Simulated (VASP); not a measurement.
# Sb (R-3m) in VASP: single point with PBE+D3(BJ)

Aim: the single point of Sb with PBE+D3(BJ).

All numbers are computed with VASP 6.6.1; they aren't measurements. Logs are shortened: lines on timing, memory, paths and dates and some standing lists are left out, and cuts for length are marked.

## Step 1: The cell of the first run

The structure is trigonal, space group R-3m (No. 166). Conventional cell: a = 4.301 Å, b = 4.301 Å, c = 11.232 Å, α = 90.00°, β = 90.00°, γ = 120.00°. Sb (site symmetry 3m) has 6 Sb at 2.90 to 3.34 Å within 3.8 Å.

## Step 2: Single point, PBE+D3(BJ)

The input, INCAR:

```
ALGO     = Normal         # electronic algorithm
EDIFF    = 1E-6           # SCF threshold, eV
ENCUT    = 500            # plane-wave cutoff, eV
GGA      = PE             # functional
GGA_COMPAT= False        
ISIF     = 2              # what is computed and relaxed
ISMEAR   = 0              # smearing method
IVDW     = 12             # dispersion correction
LASPH    = True           # aspherical terms in the spheres
LCHARG   = False          # write CHGCAR
LREAL    = False          # projectors in reciprocal space
LWAVE    = False          # write WAVECAR
NBANDS   = 12             # bands
NELM     = 120            # most SCF steps
PREC     = Accurate       # precision mode
SIGMA    = 0.1            # smearing width, eV
```

The input, KPOINTS:

```
k-points
0
Gamma
  6 6 6
```

The input, POSCAR:

```
Sb
1.0
    2.1506003320      1.2416496806      3.7440000000
   -2.1506003320      1.2416496806      3.7440000000
    0.0000000000     -2.4832993611      3.7440000000
Sb
2
Direct
    0.2336400000      0.2336400000      0.2336400000
    0.7663600000      0.7663600000      0.7663600000
```

Potentials or basis: VASP PAW PBE potentials, release 64 (Sb).

Command:

```console
cat potpaw_PBE.64/Sb/POTCAR > POTCAR
mpirun -np 1 vasp_std > vasp.out
```

OUTCAR:

```text
EDIFF = 1E-6
   ENCUT = 500
   GGA = PE
   ISIF = 2
   ISMEAR = 0
   IVDW = 12
   LASPH = True
   LREAL = False
   NELM = 120
   PREC = Accurate
 IVDW          = 12

 ion  position               nearest neighbor table
   1  0.234  0.234  0.234-   2 2.90   2 2.90   2 2.90   2 3.34   2 3.34   2 3.34
   2  0.766  0.766  0.766-   1 2.90   1 2.90   1 2.90   1 3.34   1 3.34   1 3.34

  LATTYP: Found a trigonal (rhomboedric) cell.
 ALAT       =     4.4926953733
 COS(alpha) =     0.5417151843

  Lattice vectors:

 A1 = (   2.1506003320,   1.2416496806,   3.7440000000)
 A2 = (  -2.1506003320,   1.2416496806,   3.7440000000)
 A3 = (   0.0000000000,  -2.4832993611,   3.7440000000)

Analysis of symmetry for initial positions (statically):
=====================================================================
 Subroutine PRICEL returns:
 Original cell was already a primitive cell.

 Routine SETGRP: Setting up the symmetry group for a
 trigonal (rhombohedral) supercell.

 Subroutine GETGRP returns: Found 12 space group operations
 (whereof 12 operations were pure point group operations)
 out of a pool of 12 trial point group operations.

The static configuration has the point symmetry D_3d.

Analysis of symmetry for dynamics (positions and initial velocities):
=====================================================================
 Subroutine PRICEL returns:
 Original cell was already a primitive cell.

 Routine SETGRP: Setting up the symmetry group for a
 trigonal (rhombohedral) supercell.

 Subroutine GETGRP returns: Found 12 space group operations
 (whereof 12 operations were pure point group operations)
 out of a pool of 12 trial point group operations.

The dynamic configuration has the point symmetry D_3d.

 Subroutine INISYM returns: Found 12 space group operations
 (whereof 12 operations are pure point group operations),
 and found     1 'primitive' translations

----------------------------------------------------------------------------------------

                                     Primitive cell

  volume of cell :      59.9854

  direct lattice vectors                    reciprocal lattice vectors
     2.150600332  1.241649681  3.744000000     0.232493222  0.134230024  0.089031339
    -2.150600332  1.241649681  3.744000000    -0.232493222  0.134230024  0.089031339
     0.000000000 -2.483299361  3.744000000     0.000000000 -0.268460048  0.089031339

  length of vectors
     4.492695373  4.492695373  4.492695373     0.282838075  0.282838075  0.282838075

  position of ions in fractional coordinates (direct lattice)
     0.233640000  0.233640000  0.233640000
     0.766360000  0.766360000  0.766360000

  ion indices of the primitive-cell ions
   primitive index   ion index
                 1           1
                 2           2

----------------------------------------------------------------------------------------

 KPOINTS: k-points

Automatic generation of k-mesh.
 Grid dimensions read from file:
 generate k-points for:    6    6    6

 Generating k-lattice:

  Cartesian coordinates                     Fractional coordinates (reciprocal lattice)
     0.038748870  0.022371671  0.014838557     0.166666667  0.000000000  0.000000000
    -0.038748870  0.022371671  0.014838557     0.000000000  0.166666667  0.000000000
     0.000000000 -0.044743341  0.014838557     0.000000000  0.000000000  0.166666667

  Length of vectors
     0.047139679  0.047139679  0.047139679

  Shift w.r.t. Gamma in fractional coordinates (k-lattice)
     0.000000000  0.000000000  0.000000000

 Subroutine IBZKPT returns following result:
 ===========================================

 Found     32 irreducible k-points:

 Following reciprocal coordinates:
            Coordinates               Weight
  0.000000  0.000000  0.000000      1.000000
  0.166667  0.000000  0.000000      6.000000
  0.333333  0.000000  0.000000      6.000000
  0.500000  0.000000  0.000000      3.000000
  0.166667  0.166667  0.000000      6.000000
  0.333333  0.166667  0.000000     12.000000
[... 16 lines left out ...]
  0.500000  0.500000  0.166667      6.000000
 -0.333333  0.500000  0.166667     12.000000
 [... further k-points ...]
   k-points           NKPTS =     32   k-points in BZ     NKDIM =     32   number of bands    NBANDS=     12
   number of dos      NEDOS =    301   number of ions     NIONS =      2
   total plane-waves  NPLWV =  46656
   dimension x,y,z NGX =    36 NGY =   36 NGZ =   36
   dimension x,y,z NGXF=    72 NGYF=   72 NGZF=   72
   ions per type =               2
   NGX,Y,Z   is equivalent  to a cutoff of  13.32, 13.32, 13.32 a.u.
   NGXF,Y,Z  is equivalent  to a cutoff of  26.64, 26.64, 26.64 a.u.
 SYSTEM =  unknown system
   PREC   = accura    normal or accurate (medium, high low for compatibility)
   ISTART =      0    job   : 0-new  1-cont  2-samecut
   ICHARG =      2    charge: 1-file 2-atom 10-const
   ISPIN  =      1    spin polarized calculation?
   LNONCOLLINEAR =      F non collinear calculations
   LSORBIT =      F    spin-orbit coupling
   LASPH  =      T    aspherical Exc in radial PAW
   ENCUT  =  500.0 eV  36.75 Ry    6.06 a.u.   8.19  8.19  8.19*2*pi/ulx,y,z
   NELM   =    120;   NELMIN=  2; NELMDL= -5     # of ELM steps
   EDIFF  = 0.1E-05   stopping-criterion for ELM
   LREAL  =      F    real-space projection
   EDIFFG = 0.1E-04   stopping-criterion for IOM
   NSW    =      0    number of steps for IOM
   IBRION =     -1    ionic relax: 0-MD 1-quasi-New 2-CG
   NFREE  =      0    steps in history (QN), initial steepest desc. (CG)
   ISIF   =      2    stress and relaxation
   ISYM   =      2    0-nonsym 1-usesym 2-fastsym
   POTIM  = 0.5000    time-step for ionic-motion
   TEBEG  =    0.0;   TEEND  =   0.0 temperature during run
   PSTRESS=    0.0 pullay stress
   NELECT =      10.0000    total number of electrons
   NUPDOWN=      -1.0000    fix difference up-down
   EMIN   =  10.00;   EMAX   =-10.00  energy-range for DOS
   EFERMI =   0.00;   METHOD = LEGACY
   ISMEAR =     0;   SIGMA  =   0.10  broadening in eV -4-tet -1-fermi 0-gaus
   EFERMI_NEDOS =   21; number of points for ismear=-14 and -15
   IALGO  =     38    algorithm
   IMIX   =      4    mixing-type and parameters
     AMIX     =   0.40;   BMIX     =  1.00
     AMIX_MAG =   1.60;   BMIX_MAG =  1.00
  volume/ion in A,a.u.               =      29.99       202.40
  Fermi-wavevector in a.u.,A,eV,Ry     =   0.901003  1.702649 11.045295  0.811806
  Thomas-Fermi vector in A             =   2.024030
   LORBIT       =      0    0 simple, 1 ext, 2 COOP (PROOUT), +10 PAW based schemes
   GGA     = PE    functional components
   LHFCALC =     F    Hartree Fock is set to
   AEXX    =    0.0000 exact exchange contribution
   IVDW    =    12    specifies the selected vdW correction
   LEPSILON=     F    determine dielectric tensor
   LRPA    =     F    only Hartree local field effects (RPA)
 non-spin polarized calculation
 Gauss-broadening in eV      SIGMA  =   0.10
  energy-cutoff  :      500.00
  volume of cell :       59.99
 maximum number of plane-waves:      1534
 NGX is ok and might be reduce to    36

 number of electron      10.0000000 magnetization

 Free energy of the ion-electron system (eV)
  ---------------------------------------------------
  ext. energy  EPLUGINS =         0.00000000
  ---------------------------------------------------
  free energy    TOTEN  =        -8.26156877 eV

  energy without entropy =       -8.25950976  energy(sigma->0) =       -8.26053927

 E-fermi :   7.4346     XC(G=0):  -9.5625

 val. band max:        7.1726581049   @ k =   0.5000   0.0000   0.0000
 cond. band min:       7.4512064196   @ k =   0.3333   0.1667   0.1667
 fundamental gap:      0.2785483146
 Fermi energy:         7.4345648374

 k-point     1 :       0.0000    0.0000    0.0000
  band No.  band energies     occupation
      1      -5.4002      2.00000
      2       2.6174      2.00000
      3       5.2991      2.00000
      4       5.5571      2.00000
      5       5.5571      2.00000
      6       9.4604      0.00000
      7      10.0883      0.00000
      8      10.0883      0.00000
      9      12.4379      0.00000
     10      12.4379      0.00000
     11      12.6023      0.00000
     12      13.9447      0.00000

 k-point     2 :       0.1667    0.0000    0.0000
  band No.  band energies     occupation
      1      -5.0921      2.00000
      2       1.4058      2.00000
      3       5.3404      2.00000
      4       5.4937      2.00000
      5       6.0144      2.00000
      6       9.1705      0.00000
      7       9.3796      0.00000
      8       9.4126      0.00000
      9      11.8946      0.00000
     10      12.4061      0.00000
     11      12.7219      0.00000
     12      15.6806      0.00000

 k-point     3 :       0.3333    0.0000    0.0000
  band No.  band energies     occupation
      1      -4.1863      2.00000
      2      -0.6737      2.00000
      3       5.4219      2.00000
      4       5.4253      2.00000
      5       6.5557      2.00000
      6       8.0617      0.00000
      7       8.1559      0.00000
      8       8.3216      0.00000
      9      13.0299      0.00000
     10      13.8029      0.00000
     11      14.3083      0.00000
     12      17.9714      0.00000
[... 286 lines left out ...]
 k-point    23 :       0.5000    0.5000    0.1667
  band No.  band energies     occupation
      1      -3.3076      2.00000
      2      -0.7572      2.00000
      3       2.1987      2.00000
      4       4.0139      2.00000
      5       4.4105      2.00000
      6       9.5765      0.00000
      7      11.1726      0.00000
      8      12.1439      0.00000
      9      13.1388      0.00000
     10      16.2289      0.00000
     11      16.5242      0.00000
     12      17.0684      0.00000

 k-point    24 :      -0.3333    0.5000    0.1667
  band No.  band energies     occupation
      1      -2.7127      2.00000
      2      -1.3335      2.00000
      3       2.0162      2.00000
      4       2.9143      2.00000
      5       5.5251      2.00000
      6       9.3219      0.00000
      7      10.6484      0.00000
      8      13.0691      0.00000
      9      13.3546      0.00000
     10      14.4374      0.00000
     11      17.1773      0.00000
     12      18.0260      0.00000

 [... further k-points ...]

------------------------ aborting loop because EDIFF is reached ----------------------------------------

 Edisp (eV)   -0.95205

 E8    (eV) :    -0.4442

  FORCE on cell =-STRESS in cart. coord.  units (eV):
  Direction    XX          YY          ZZ          XY          YZ          ZX
  --------------------------------------------------------------------------------------
  -------------------------------------------------------------------------------------
  Total       0.26959     0.26959     0.11554    -0.00000     0.00000     0.00000
  in kB       7.20056     7.20056     3.08597    -0.00000     0.00000     0.00000
  external pressure =        5.83 kB  Pullay stress =        0.00 kB

 VOLUME and BASIS-vectors are now :
 -----------------------------------------------------------------------------
  energy-cutoff  :      500.00
  volume of cell :       59.99
      direct lattice vectors                 reciprocal lattice vectors
     2.150600332  1.241649681  3.744000000     0.232493222  0.134230024  0.089031339
    -2.150600332  1.241649681  3.744000000    -0.232493222  0.134230024  0.089031339
     0.000000000 -2.483299361  3.744000000     0.000000000 -0.268460048  0.089031339

 POSITION                                       TOTAL-FORCE (eV/Angst)
 -----------------------------------------------------------------------------------
      0.00000      0.00000      2.62424         0.000000      0.000000      0.132848
      0.00000      0.00000      8.60776         0.000000     -0.000000     -0.132848
 -----------------------------------------------------------------------------------
    total drift:                                0.000000     -0.000000      0.000000

  FREE ENERGIE OF THE ION-ELECTRON SYSTEM (eV)
  ---------------------------------------------------
  free  energy   TOTEN  =        -9.2136214721 eV

  energy  without entropy=       -9.2115624591  energy(sigma->0) =       -9.21259197
```

It took 13 s on 1 thread of Intel Xeon (Emerald Rapids), shared host; peak memory 0.21 GiB.

Results:

```
Free energy                : -9.2136 eV
Pressure                   : 0.6 GPa
Largest force              : 0.133 eV/Å
Band gap on the k mesh     : zero (bands 5 and 6 overlap by 0.28 eV)
Dispersion energy per atom : -0.476 eV
```

Forces on the atoms (eV/Å):
```
Sb   0.000  0.000  0.133
Sb   0.000  0.000 -0.133
```

Levels at points of the mesh, in eV from the Fermi level:
```tsv
k point	band 2	band 3	band 4	band 5	band 6	band 7	band 8	band 9
(0.00, 0.00, 0.00)	-4.82	-2.14	-1.88	-1.88	2.03	2.65	2.65	5.00
(0.50, 0.00, 0.00)	-9.73	-2.01	-1.88	-0.35	-0.26	0.13	0.42	7.54
(0.50, 0.50, 0.00)	-8.06	-5.54	-3.85	-3.76	1.45	4.92	5.49	6.95
(0.50, 0.50, 0.50)	-9.08	-1.39	-1.39	-0.53	0.05	0.05	1.07	6.97
```

Caveat: spin-orbit coupling is left out, which moves the levels of the heavy elements.

The gap in the log of VASP goes by the Fermi energy; the results here count the filled bands.